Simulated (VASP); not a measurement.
Wanted: the native input for a VASP 6.6.1 run.

```yaml
Task: single point
Functional: PBEsol
Potentials_or_basis: VASP PAW PBE potentials, release 64 (Ni_sv_GW, O)
Cutoff: 700 eV
k_mesh: 12 × 12 × 6
Occupations: gaussian, width 0.05 eV
Spin: no spin polarisation
Dipole_correction: no
Further_INCAR_settings: ALGO = Normal; EDIFF = 1e-06; NBANDS = 22
```

The structure of NiO2 lies in POSCAR:

```
NiO2
1.0
    2.8221285779      0.0000000000      0.0000000000
   -1.4110642890      2.4440350412      0.0000000000
    0.0000000000      0.0000000000      4.8391038725
Ni O
1 2
Direct
    0.0000000000      0.0000000000      0.5000000000
    0.6666666667      0.3333333333      0.6499533987
    0.3333333333      0.6666666667      0.3500466013
```

This cell differs from its parent crystal: atoms shifted along a free coordinate, c/a of the conventional cell at fixed volume 1.7147.

These files were run (other wordings do the same):

INCAR

```
SYSTEM = NiO2
  ALGO = Normal
  EDIFF = 1E-6
  ENCUT = 700
  GGA = PS
  GGA_COMPAT = .FALSE.
  ISIF = 2
  ISMEAR = 0
  LASPH = .TRUE.
  LCHARG = .TRUE.
  LELF = .TRUE.
  LREAL = .FALSE.
  LVHAR = .TRUE.
  LWAVE = .FALSE.
  NBANDS = 22
  NELM = 120
  PREC = Accurate
  SIGMA = 0.05
```

KPOINTS

```
k-points
0
G
  12 12 6
  0 0 0
```

Potentials or basis: VASP PAW PBE potentials, release 64 (Ni_sv_GW, O).

Run with:

```bash
$ cat potpaw_PBE.64/Ni_sv_GW/POTCAR potpaw_PBE.64/O/POTCAR > POTCAR
$ mpirun -np 1 vasp_std > vasp.out
```

It gave:

```json
{"Pressure": "26.9 GPa", "Largest force": "4.023 eV/Å", "Band gap on the k mesh": "0.81 eV (least direct gap 1.34 eV)"}
```

Caveat: the cell stands under pressure; the PAW data sets were made with another functional, which shifts forces and pressure a little; the run has no spin polarisation.

Wall time 54 s on 1 thread of Intel(R) Xeon(R) Platinum 8488C (Sapphire Rapids) (shared host), peak memory 0.27 GiB.
